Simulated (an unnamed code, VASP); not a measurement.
# Cs2YbF6 in VASP and in the unnamed code

```xyz
9
Lattice="3.1894 5.5242 0.0000 -3.1894 5.5242 0.0000 0.0000 0.0000 4.9912" Properties=species:S:1:pos:R:3 pbc="T T T"
Yb    0.0000    0.0000    0.0000
Cs   -0.0003    3.6830    3.4539
Cs    0.0003    7.3654    1.5373
F    -1.6585    4.6403    0.9883
F     0.0000    1.7677    0.9883
F     1.6585    4.6403    0.9883
F     1.6585    6.4081    4.0030
F    -1.6585    6.4081    4.0030
F     0.0000    9.2806    4.0030
```

Alike in both runs: task single point; functional r2SCAN; k mesh 4 × 4 × 5; no spin polarisation.

```csv
,VASP,unnamed code
version,VASP 6.6.1,unnamed code
potentials or method,"VASP PAW PBE potentials, release 64 (Yb, Cs_sv, F)",PAW plane waves
plane-wave cutoff (eV),880,500
occupations,"fermi-dirac, width 0.1 eV",fermi-dirac
valence electrons in the cell,84,84
```

VASP gave:

* pressure (GPa): 4.3
* traceless stress, the component that is largest in VASP (GPa): -0.57
* rms of the force components (eV/Å): 0.581

Problem. Estimate the unnamed code's values.

Solution. Pressure (GPa): 3.6; traceless stress, the component that is largest in VASP (GPa): -0.35; rms of the force components (eV/Å): 0.497.

VASP's potentials were made for PBE, not for r2SCAN. Atom by atom the forces differ by 0.087 eV/Å (rms over components). The unnamed code's warnings: structure snapped to symmetry.

Spin-orbit coupling is off throughout.
